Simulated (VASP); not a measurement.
Here is a VASP 6.6.1 calculation.

The input INCAR:

```
SYSTEM = KCl
PREC     = Accurate       ! precision mode
ENCUT    = 520            ! plane-wave cutoff, eV
EDIFF    = 1E-7           ! SCF threshold, eV
ISMEAR   = -1             ! smearing method
SIGMA    = 0.026          ! smearing width, eV
LREAL    = Auto         
LASPH    = .True.         ! aspherical terms in the spheres
NELM     = 100            ! most SCF steps
ALGO     = Normal         ! electronic algorithm
ISIF     = 2              ! what is computed and relaxed
LWAVE    = .False.        ! write WAVECAR
LCHARG   = .True.         ! write CHGCAR
GGA      = PE             ! functional
LELF     = .True.         ! ELF
LVHAR    = .True.       
NBANDS   = 78             ! bands
```

The input KPOINTS:

```
Automatic mesh
0
Gamma
  2 2 2
  0 0 0
```

Contents of POSCAR:

```
KCl
1.0
    7.5416171863      0.0000000000      0.0000000000
    0.0000000000      7.5416171863      0.0000000000
    0.0000000000      0.0000000000      7.5416171863
K Cl
8 8
Direct
   -0.0054305329      0.0022891642     -0.0028735216
   -0.0016565413      0.0085915260      0.5011146690
    0.0019799467      0.5078679951     -0.0012122068
    0.0040580156      0.4955902571      0.5012804159
    0.4995355647     -0.0101905199     -0.0030811694
    0.4991662805     -0.0065607944      0.4994187463
    0.5098126708      0.4920359796     -0.0039397386
    0.4999837444      0.5006401023      0.5002864647
    0.2429882020      0.2532019264      0.2582479264
    0.2457114905      0.2508374468      0.7491454234
    0.2537909248      0.7503397296      0.2490097221
    0.2451995314      0.7507587378      0.7543785185
    0.7483455949      0.2478684550      0.2487774112
    0.7498548203      0.2544695591      0.7496564544
    0.7548142341      0.7426706848      0.2537763390
    0.7510797565      0.7605919073      0.7469413868
```

Potentials or basis: VASP PAW PBE potentials, release 64 (K_sv, Cl).

Run with:

```console
$ cat potpaw_PBE.64/K_sv/POTCAR potpaw_PBE.64/Cl/POTCAR > POTCAR
$ mpirun -np 1 vasp_std > vasp.out
```

Question: Estimate the pressure.

Answer: 1.2 GPa.

Question: What does it give for the largest force?

Answer: 0.184 eV/Å.

Question: Predict the band gap on the k mesh.

Answer: 5.02 eV.

Forces in eV/Å, atoms in the order of the input:
```
K    0.063  0.035  0.074
K    0.017 -0.111 -0.042
K    0.033 -0.067  0.046
K   -0.044  0.107 -0.018
K   -0.041  0.089  0.064
K   -0.026  0.082 -0.031
K   -0.120  0.039  0.066
K   -0.003 -0.024 -0.025
Cl   0.107 -0.044 -0.143
Cl   0.095 -0.022  0.091
Cl   0.002  0.016  0.023
Cl   0.079 -0.013 -0.070
Cl  -0.049 -0.042 -0.004
Cl  -0.032  0.006 -0.013
Cl  -0.034  0.066 -0.066
Cl  -0.046 -0.118  0.048
```

Caveat: the atoms stand as in a frame of molecular dynamics. A hybrid or GW would open this gap; PBE tends to underestimate it.

The PBE single point behind this (16 atoms in its input) took 4.3 min of wall time on one MPI rank of Intel Xeon Platinum 8559C (Emerald Rapids). The host was shared with other jobs.
